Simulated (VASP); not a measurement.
# BN (Cmc2_1) in VASP: settings compared

The runs below take BN through single point, with r2SCAN, PBEsol.

Program: VASP 6.6.1. These are calculated values, not measurements. Logs are shortened: lines on timing, memory, paths and dates and some standing lists are left out, and cuts for length are marked.

## 1. The cell of the first run

The structure is orthorhombic, space group Cmc2_1 (No. 36). The conventional cell has a = 2.525 Å, b = 4.416 Å, c = 4.206 Å, α = 90.00°, β = 90.00°, γ = 90.00°. Within 2.1 Å of B (site symmetry m) lie 4 N at 1.56 to 1.57 Å. Within 2.1 Å of N (site symmetry m) lie 4 B at 1.56 to 1.57 Å.

## 2. Single point, r2SCAN

POSCAR reads:

```
BN
1.0
    7.5756530000      0.0000000000      0.0000000000
    0.0000000000      8.8317980000      0.0000000000
    0.0000000000      0.0000000000      8.4120830000
B N
48 48
Direct
    0.0000000000      0.1667920000      0.0006550000
    0.0000000000      0.1667920000      0.5006550000
    0.3333330000      0.1667920000      0.0006550000
    0.3333330000      0.1667920000      0.5006550000
    0.1666670000      0.4167920000      0.0006550000
    0.1666670000      0.4167920000      0.5006550000
    0.0000000000      0.6667920000      0.0006550000
    0.0000000000      0.6667920000      0.5006550000
    0.6666670000      0.1667920000      0.0006550000
    0.6666670000      0.1667920000      0.5006550000
    0.5000000000      0.4167920000      0.0006550000
    0.5000000000      0.4167920000      0.5006550000
    0.3333330000      0.6667920000      0.0006550000
    0.3333330000      0.6667920000      0.5006550000
    0.1666670000      0.9167920000      0.0006550000
    0.1666670000      0.9167920000      0.5006550000
    0.8333330000      0.4167920000      0.0006550000
    0.8333330000      0.4167920000      0.5006550000
    0.6666670000      0.6667920000      0.0006550000
    0.6666670000      0.6667920000      0.5006550000
    0.5000000000      0.9167920000      0.0006550000
    0.5000000000      0.9167920000      0.5006550000
    0.8333330000      0.9167920000      0.0006550000
    0.8333330000      0.9167920000      0.5006550000
    0.1666670000      0.0832080000      0.2506550000
    0.1666670000      0.0832080000      0.7506550000
    0.0000000000      0.3332080000      0.2506550000
    0.0000000000      0.3332080000      0.7506550000
    0.5000000000      0.0832080000      0.2506550000
    0.5000000000      0.0832080000      0.7506550000
    0.3333330000      0.3332080000      0.2506550000
    0.3333330000      0.3332080000      0.7506550000
    0.1666670000      0.5832080000      0.2506550000
    0.1666670000      0.5832080000      0.7506550000
    0.0000000000      0.8332080000      0.2506550000
    0.0000000000      0.8332080000      0.7506550000
    0.8333330000      0.0832080000      0.2506550000
    0.8333330000      0.0832080000      0.7506550000
    0.6666670000      0.3332080000      0.2506550000
    0.6666670000      0.3332080000      0.7506550000
    0.5000000000      0.5832080000      0.2506550000
    0.5000000000      0.5832080000      0.7506550000
    0.3333330000      0.8332080000      0.2506550000
    0.3333330000      0.8332080000      0.7506550000
    0.8333330000      0.5832080000      0.2506550000
    0.8333330000      0.5832080000      0.7506550000
    0.6666670000      0.8332080000      0.2506550000
    0.6666670000      0.8332080000      0.7506550000
    0.0000000000      0.1671210000      0.1873450000
    0.0000000000      0.1671210000      0.6873450000
    0.3333330000      0.1671210000      0.1873450000
    0.3333330000      0.1671210000      0.6873450000
    0.1666670000      0.4171210000      0.1873450000
    0.1666670000      0.4171210000      0.6873450000
    0.0000000000      0.6671210000      0.1873450000
    0.0000000000      0.6671210000      0.6873450000
    0.6666670000      0.1671210000      0.1873450000
    0.6666670000      0.1671210000      0.6873450000
    0.5000000000      0.4171210000      0.1873450000
    0.5000000000      0.4171210000      0.6873450000
    0.3333330000      0.6671210000      0.1873450000
    0.3333330000      0.6671210000      0.6873450000
    0.1666670000      0.9171210000      0.1873450000
    0.1666670000      0.9171210000      0.6873450000
    0.8333330000      0.4171210000      0.1873450000
    0.8333330000      0.4171210000      0.6873450000
    0.6666670000      0.6671210000      0.1873450000
    0.6666670000      0.6671210000      0.6873450000
    0.5000000000      0.9171210000      0.1873450000
    0.5000000000      0.9171210000      0.6873450000
    0.8333330000      0.9171210000      0.1873450000
    0.8333330000      0.9171210000      0.6873450000
    0.1666670000      0.0828790000      0.4373450000
    0.1666670000      0.0828790000      0.9373450000
    0.0000000000      0.3328790000      0.4373450000
    0.0000000000      0.3328790000      0.9373450000
    0.5000000000      0.0828790000      0.4373450000
    0.5000000000      0.0828790000      0.9373450000
    0.3333330000      0.3328790000      0.4373450000
    0.3333330000      0.3328790000      0.9373450000
    0.1666670000      0.5828790000      0.4373450000
    0.1666670000      0.5828790000      0.9373450000
    0.0000000000      0.8328790000      0.4373450000
    0.0000000000      0.8328790000      0.9373450000
    0.8333330000      0.0828790000      0.4373450000
    0.8333330000      0.0828790000      0.9373450000
    0.6666670000      0.3328790000      0.4373450000
    0.6666670000      0.3328790000      0.9373450000
    0.5000000000      0.5828790000      0.4373450000
    0.5000000000      0.5828790000      0.9373450000
    0.3333330000      0.8328790000      0.4373450000
    0.3333330000      0.8328790000      0.9373450000
    0.8333330000      0.5828790000      0.4373450000
    0.8333330000      0.5828790000      0.9373450000
    0.6666670000      0.8328790000      0.4373450000
    0.6666670000      0.8328790000      0.9373450000
```

INCAR.step1 reads:

```
SYSTEM = BN
ALGO = Normal ; EDIFF = 1E-4
ENCUT = 520 ; GGA = PE
ISMEAR = -1 ; LASPH = .TRUE.
LCHARG = .FALSE. ; LREAL = Auto
LWAVE = .TRUE. ; NBANDS = 246
NELM = 60 ; PREC = Accurate
SIGMA = 0.05
```

INCAR.step2 reads:

```
SYSTEM = BN
ALGO = Normal ; EDIFF = 1E-6
ENCUT = 520 ; ISIF = 2
ISMEAR = -1 ; ISTART = 1
LASPH = .TRUE. ; LCHARG = .TRUE.
LELF = .TRUE. ; LMIXTAU = .TRUE.
LREAL = Auto ; LVHAR = .TRUE.
LWAVE = .FALSE. ; METAGGA = R2SCAN
NBANDS = 246 ; NELM = 60
PREC = Accurate ; SIGMA = 0.05
```

KPOINTS reads:

```
k-points
0
G
  1 1 1
  0 0 0
```

Potentials or basis: VASP PAW PBE potentials, release 64 (B, N).

Started as:

```
> cat potpaw_PBE.64/B/POTCAR potpaw_PBE.64/N/POTCAR > POTCAR
> cp INCAR.step1 INCAR
> mpirun -np 1 vasp_gam > vasp.out
> cp INCAR.step2 INCAR
> mpirun -np 1 vasp_gam > vasp.out
```

OUTCAR:

```text
SYSTEM = BN
   EDIFF = 1E-6
   ENCUT = 520
   ISIF = 2
   ISMEAR = -1
   ISTART = 1
   LASPH = .TRUE.
   LREAL = Auto
   METAGGA = R2SCAN
   NELM = 60
   PREC = Accurate

 ion  position               nearest neighbor table
   1  0.000  0.167  0.001-  74 1.56  86 1.56  76 1.56  49 1.57
   2  0.000  0.167  0.501-  73 1.56  85 1.56  75 1.56  50 1.57
   3  0.333  0.167  0.001-  74 1.56  78 1.56  80 1.56  51 1.57
   4  0.333  0.167  0.501-  73 1.56  77 1.56  79 1.56  52 1.57
   5  0.167  0.417  0.001-  80 1.56  76 1.56  82 1.56  53 1.57
   6  0.167  0.417  0.501-  79 1.56  75 1.56  81 1.56  54 1.57
[... 88 lines left out ...]
  95  0.667  0.833  0.437-  24 1.56  22 1.56  20 1.56  47 1.57
  96  0.667  0.833  0.937-  23 1.56  21 1.56  19 1.56  48 1.57

  LATTYP: Found a simple orthorhombic cell.
 ALAT       =     7.5756530000
 B/A-ratio  =     1.1104102841
 C/A-ratio  =     1.1658134289

  Lattice vectors:

 A1 = (  -7.5756530000,   0.0000000000,   0.0000000000)
 A2 = (   0.0000000000,   0.0000000000,   8.4120830000)
 A3 = (   0.0000000000,   8.8317980000,   0.0000000000)

Analysis of symmetry for initial positions (statically):
=====================================================================
 Subroutine PRICEL returns following result:

  LATTYP: Found a base centered orthorhombic cell.
 ALAT       =     2.5252227171
 B/A-ratio  =     1.7487166459
 C/A-ratio  =     1.6656120949

  Lattice vectors:

 A1 = (  -1.2626113586,   2.2079495000,   0.0000000000)
 A2 = (  -1.2626113586,  -2.2079495000,   0.0000000000)
 A3 = (   0.0000000000,   0.0000000000,   4.2060415000)

  24 primitive cells build up your supercell.

 Routine SETGRP: Setting up the symmetry group for a
 simple orthorhombic supercell.

 Subroutine GETGRP returns: Found  4 space group operations
 (whereof  2 operations were pure point group operations)
 out of a pool of  8 trial point group operations.

The static configuration has the point symmetry C_1h.
 The point group associated with its full space group is C_2v.

Analysis of symmetry for dynamics (positions and initial velocities):
=====================================================================
 Subroutine PRICEL returns following result:

  LATTYP: Found a base centered orthorhombic cell.
 ALAT       =     2.5252227171
 B/A-ratio  =     1.7487166459
 C/A-ratio  =     1.6656120949

  Lattice vectors:

 A1 = (  -1.2626113586,   2.2079495000,   0.0000000000)
 A2 = (  -1.2626113586,  -2.2079495000,   0.0000000000)
 A3 = (   0.0000000000,   0.0000000000,   4.2060415000)

  24 primitive cells build up your supercell.

 Routine SETGRP: Setting up the symmetry group for a
 simple orthorhombic supercell.

[... 52 lines left out ...]

  Length of vectors
     0.132001822  0.113227227  0.118876621

  Shift w.r.t. Gamma in fractional coordinates (k-lattice)
     0.000000000  0.000000000  0.000000000

 Subroutine IBZKPT returns following result:
 ===========================================

 Found      1 irreducible k-points:

 Following reciprocal coordinates:
            Coordinates               Weight
  0.000000  0.000000  0.000000      1.000000
   k-points           NKPTS =      1   k-points in BZ     NKDIM =      1   number of bands    NBANDS=    246
   number of dos      NEDOS =    301   number of ions     NIONS =     96
   total plane-waves  NPLWV = 250880
   dimension x,y,z NGX =    56 NGY =   70 NGZ =   64
   dimension x,y,z NGXF=   112 NGYF=  140 NGZF=  128
   ions per type =              48  48
   NGX,Y,Z   is equivalent  to a cutoff of  12.29, 13.18, 12.65 a.u.
   NGXF,Y,Z  is equivalent  to a cutoff of  24.58, 26.35, 25.30 a.u.
 SYSTEM =  BN
   PREC   = accura    normal or accurate (medium, high low for compatibility)
   ISTART =      1    job   : 0-new  1-cont  2-samecut
   ICHARG =      0    charge: 1-file 2-atom 10-const
   ISPIN  =      1    spin polarized calculation?
   LNONCOLLINEAR =      F non collinear calculations
   LSORBIT =      F    spin-orbit coupling
   LASPH  =      T    aspherical Exc in radial PAW
[... 10 lines left out ...]
   POTIM  = 0.5000    time-step for ionic-motion
   TEBEG  =    0.0;   TEEND  =   0.0 temperature during run
   PSTRESS=    0.0 pullay stress
   NELECT =     384.0000    total number of electrons
   NUPDOWN=      -1.0000    fix difference up-down
   EMIN   =  10.00;   EMAX   =-10.00  energy-range for DOS
   EFERMI =   0.00;   METHOD = LEGACY
   ISMEAR =    -1;   SIGMA  =   0.05  broadening in eV -4-tet -1-fermi 0-gaus
   EFERMI_NEDOS =   21; number of points for ismear=-14 and -15
   IALGO  =     38    algorithm
   IMIX   =      4    mixing-type and parameters
     AMIX     =   0.40;   BMIX     =  1.00
     AMIX_MAG =   1.60;   BMIX_MAG =  1.00
  volume/ion in A,a.u.               =       5.86        39.56
  Fermi-wavevector in a.u.,A,eV,Ry     =   1.441211  2.723494 28.260525  2.077090
  Thomas-Fermi vector in A             =   2.559869
   LORBIT       =      0    0 simple, 1 ext, 2 COOP (PROOUT), +10 PAW based schemes
   METAGGA = R2SCAN    functional components
   LHFCALC =     F    Hartree Fock is set to
   AEXX    =    0.0000 exact exchange contribution
   IVDW    =     0    specifies the selected vdW correction
   LEPSILON=     F    determine dielectric tensor
   LRPA    =     F    only Hartree local field effects (RPA)
 non-spin polarized calculation
  energy-cutoff  :      520.00
  volume of cell :      562.82
 maximum number of plane-waves:      7568
   NGX = 29   NGY = 33   NGZ = 31

 number of electron     383.9999908 magnetization

 Free energy of the ion-electron system (eV)
  ---------------------------------------------------
  ext. energy  EPLUGINS =         0.00000000
  ---------------------------------------------------
  free energy    TOTEN  =      -915.03511076 eV

  energy without entropy =     -915.03511076  energy(sigma->0) =     -915.03511076

 E-fermi :   8.8462     XC(G=0): -13.6684

 val. band max:        7.6018326309   @ k =   0.0000   0.0000   0.0000
 cond. band min:      13.1473733869   @ k =   0.0000   0.0000   0.0000
 fundamental gap:      5.5455407560
 Fermi energy:         8.8461833900

 k-point     1 :       0.0000    0.0000    0.0000
  band No.  band energies     occupation
      1     -14.0455      2.00000
      2     -12.6749      2.00000
      3     -12.6749      2.00000
      4     -12.5367      2.00000
      5     -12.5367      2.00000
      6     -12.1988      2.00000
[... 196 lines left out ...]
    203      15.5621      0.00000
    204      15.5621      0.00000
 [bands above 204 left out]

------------------------ aborting loop because EDIFF is reached ----------------------------------------

  FORCE on cell =-STRESS in cart. coord.  units (eV):
  Direction    XX          YY          ZZ          XY          YZ          ZX
  --------------------------------------------------------------------------------------
  -------------------------------------------------------------------------------------
  Total       41.5255368     -4.7768521      5.0741781      0.0000000      0.0000000      0.0000000
  in kB      118.2096925    -13.5981438     14.4445341      0.0000000      0.0000000      0.0000000
  external PRESSURE =      39.6853609 kB  Pullay stress =       0.0000000 kB

 VOLUME and BASIS-vectors are now :
 -----------------------------------------------------------------------------
  energy-cutoff  :      520.00
  volume of cell :      562.82
      direct lattice vectors                 reciprocal lattice vectors
     7.575653000  0.000000000  0.000000000     0.132001822  0.000000000  0.000000000
     0.000000000  8.831798000  0.000000000     0.000000000  0.113227227  0.000000000
     0.000000000  0.000000000  8.412083000     0.000000000  0.000000000  0.118876621

 POSITION                                       TOTAL-FORCE (eV/Angst)
 -----------------------------------------------------------------------------------
      0.00000      1.47307      0.00551         0.000000     -0.142201     -0.213013
      0.00000      1.47307      4.21155         0.000000     -0.142201     -0.213013
      2.52522      1.47307      0.00551         0.000000     -0.142201     -0.213013
      2.52522      1.47307      4.21155         0.000000     -0.142201     -0.213013
      1.26261      3.68102      0.00551         0.000000     -0.142201     -0.213013
      1.26261      3.68102      4.21155         0.000000     -0.142201     -0.213013
[... 88 lines left out ...]
      5.05044      7.35582      3.67898        -0.000000      0.171975      0.213013
      5.05044      7.35582      7.88502        -0.000000      0.171975      0.213013
 -----------------------------------------------------------------------------------
    total drift:                                0.000000      0.000000     -0.061780

  FREE ENERGIE OF THE ION-ELECTRON SYSTEM (eV)
  ---------------------------------------------------
  free  energy   TOTEN  =      -915.0351107613 eV

  energy  without entropy=     -915.0351107613  energy(sigma->0) =     -915.03511076
```

Wall time 9.2 min (1 thread of Intel Xeon Platinum 8488C (Sapphire Rapids), shared host); peak memory 0.62 GiB.

Results:

* Free energy: -915.0351 eV
* Pressure: 4.0 GPa
* Largest force: 0.274 eV/Å
* Band gap on the k mesh: 5.55 eV

Forces on the atoms (eV/Å):
```
B    0.000 -0.142 -0.213
B    0.000 -0.142 -0.213
B    0.000 -0.142 -0.213
B    0.000 -0.142 -0.213
B    0.000 -0.142 -0.213
B    0.000 -0.142 -0.213
B    0.000 -0.142 -0.213
B    0.000 -0.142 -0.213
B    0.000 -0.142 -0.213
B    0.000 -0.142 -0.213
B    0.000 -0.142 -0.213
B    0.000 -0.142 -0.213
B    0.000 -0.142 -0.213
B    0.000 -0.142 -0.213
B    0.000 -0.142 -0.213
B    0.000 -0.142 -0.213
B    0.000 -0.142 -0.213
B    0.000 -0.142 -0.213
B    0.000 -0.142 -0.213
B    0.000 -0.142 -0.213
B    0.000 -0.142 -0.213
B    0.000 -0.142 -0.213
B    0.000 -0.142 -0.213
B    0.000 -0.142 -0.213
B    0.000  0.142 -0.213
B    0.000  0.142 -0.213
B    0.000  0.142 -0.213
B    0.000  0.142 -0.213
B    0.000  0.142 -0.213
B    0.000  0.142 -0.213
B    0.000  0.142 -0.213
B    0.000  0.142 -0.213
B    0.000  0.142 -0.213
B    0.000  0.142 -0.213
B    0.000  0.142 -0.213
B    0.000  0.142 -0.213
B    0.000  0.142 -0.213
B    0.000  0.142 -0.213
B    0.000  0.142 -0.213
B    0.000  0.142 -0.213
B    0.000  0.142 -0.213
B    0.000  0.142 -0.213
B    0.000  0.142 -0.213
B    0.000  0.142 -0.213
B    0.000  0.142 -0.213
B    0.000  0.142 -0.213
B    0.000  0.142 -0.213
B    0.000  0.142 -0.213
N    0.000 -0.172  0.213
N    0.000 -0.172  0.213
N    0.000 -0.172  0.213
N    0.000 -0.172  0.213
N    0.000 -0.172  0.213
N    0.000 -0.172  0.213
N    0.000 -0.172  0.213
N    0.000 -0.172  0.213
N    0.000 -0.172  0.213
N    0.000 -0.172  0.213
N    0.000 -0.172  0.213
N    0.000 -0.172  0.213
N    0.000 -0.172  0.213
N    0.000 -0.172  0.213
N    0.000 -0.172  0.213
N    0.000 -0.172  0.213
N    0.000 -0.172  0.213
N    0.000 -0.172  0.213
N    0.000 -0.172  0.213
N    0.000 -0.172  0.213
N    0.000 -0.172  0.213
N    0.000 -0.172  0.213
N    0.000 -0.172  0.213
N    0.000 -0.172  0.213
N    0.000  0.172  0.213
N    0.000  0.172  0.213
N    0.000  0.172  0.213
N    0.000  0.172  0.213
N    0.000  0.172  0.213
N    0.000  0.172  0.213
N    0.000  0.172  0.213
N    0.000  0.172  0.213
N    0.000  0.172  0.213
N    0.000  0.172  0.213
N    0.000  0.172  0.213
N    0.000  0.172  0.213
N    0.000  0.172  0.213
N    0.000  0.172  0.213
N    0.000  0.172  0.213
N    0.000  0.172  0.213
N    0.000  0.172  0.213
N    0.000  0.172  0.213
N    0.000  0.172  0.213
N    0.000  0.172  0.213
N    0.000  0.172  0.213
N    0.000  0.172  0.213
N    0.000  0.172  0.213
N    0.000  0.172  0.213
```

Stress tensor (GPa, compression positive):
```
11.82  0.00  0.00
 0.00 -1.36  0.00
 0.00  0.00  1.44
```

Caveat: the k points lie up to 0.83 Å⁻¹ apart; the PAW data sets were made with another functional, which shifts forces and pressure a little. A k mesh can miss the band edges.

[end of part 1 of 2]
